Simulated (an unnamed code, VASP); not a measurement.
**ZrS2 in VASP and in the unnamed code**

Contents of INCAR:

```
SYSTEM = ZrS2
PREC     = Accurate       ! precision mode
ENCUT    = 400            ! plane-wave cutoff, eV
EDIFF    = 1E-6           ! SCF threshold, eV
ISMEAR   = 0              ! smearing method
SIGMA    = 0.02           ! smearing width, eV
LREAL    = .False.        ! projectors in reciprocal space
LASPH    = .True.         ! aspherical terms in the spheres
NELM     = 120            ! most SCF steps
ALGO     = Normal         ! electronic algorithm
ISIF     = 2              ! what is computed and relaxed
LWAVE    = .False.        ! write WAVECAR
LCHARG   = .False.        ! write CHGCAR
LDIPOL   = .True.       
IDIPOL   = 3            
DIPOL    = 0.5 0.5 0.500
GGA      = PE             ! functional
IVDW     = 12             ! dispersion correction
NBANDS   = 19             ! bands
GGA_COMPAT= .False.      
NELMDL   = -8
```

File KPOINTS:

```
Automatic mesh
0
Gamma
  9 9 1
  0 0 0
```

The input POSCAR:

```
ZrS2
1.0
    3.6010000000      0.0000000000      0.0000000000
   -1.8005000000      3.1185574790      0.0000000000
    0.0000000000      0.0000000000     32.0000000000
Zr S
1 2
Direct
    0.0000000000      0.0000000000      0.5000000000
    0.3333333333      0.6666666667      0.5524375000
    0.3333333333      0.6666666667      0.4475625000
```

Input for the unnamed code:

```yaml
crystal:
  lattice:
    - [3.601, 0.0, 0.0]
    - [-1.8005, 3.118557479, 0.0]
    - [0.0, 0.0, 32.0]
  atoms:
    - { symbol: Zr, position: [0.0, 0.0, 0.5] }
    - { symbol: S, position: [0.3333333333, 0.6666666667, 0.5524375] }
    - { symbol: S, position: [0.3333333333, 0.6666666667, 0.4475625] }
  periodic: [true, true, false]
basis:
  ecutwfc: 420
kpoints:
  mp_grid: { grid: [9, 9, 1] }
hamiltonian:
  xc: pbe
  pseudopotentials: { kind: paw, paw: { folder: soft_1 } }
  dispersion: d3bj
scf:
  occupations: { method: gaussian, width: 0.02 }
output:
  forces: true
  stress: true
  eigenvalues: true
```

Alike in both runs: task single point; functional PBE; dispersion D3(BJ); k mesh 9 × 9 × 1; occupations gaussian, width 0.02 eV; no spin polarisation.

```csv
,VASP,unnamed code
version,VASP 6.6.1,unnamed code
potentials or method,"VASP PAW PBE potentials, release 64 (Zr_sv, S), cutoff 400 eV","scalar-relativistic, plane waves, PAW"
valence electrons in the cell,24,24
```

VASP gave:

```
gap on the k mesh at the Fermi level (eV) : 1.08
least direct gap on the mesh (eV)         : 1.35
rms of the force components (eV/Å)        : 0.720
```

Question: Which values does the unnamed code return?

Answer: gap on the k mesh at the Fermi level (eV): 1.08; least direct gap on the mesh (eV): 1.34; rms of the force components (eV/Å): 0.720.

Atom by atom the forces differ by 0.000 eV/Å (rms over components).

Cost of the runs:

- unnamed code: 7 s of wall time on 1 thread of an AMD EPYC 7R43 (Zen 3), started by `dft run input.yaml --threads 1 --pin off --max-ram 3072MiB --backend cpu --events-out ev --progress --plain --runs-dir out`.

Each time is that of a single run on a host shared with other jobs, which can slow it. A run may also have computed things that aren't shown. The unnamed code was a development build.
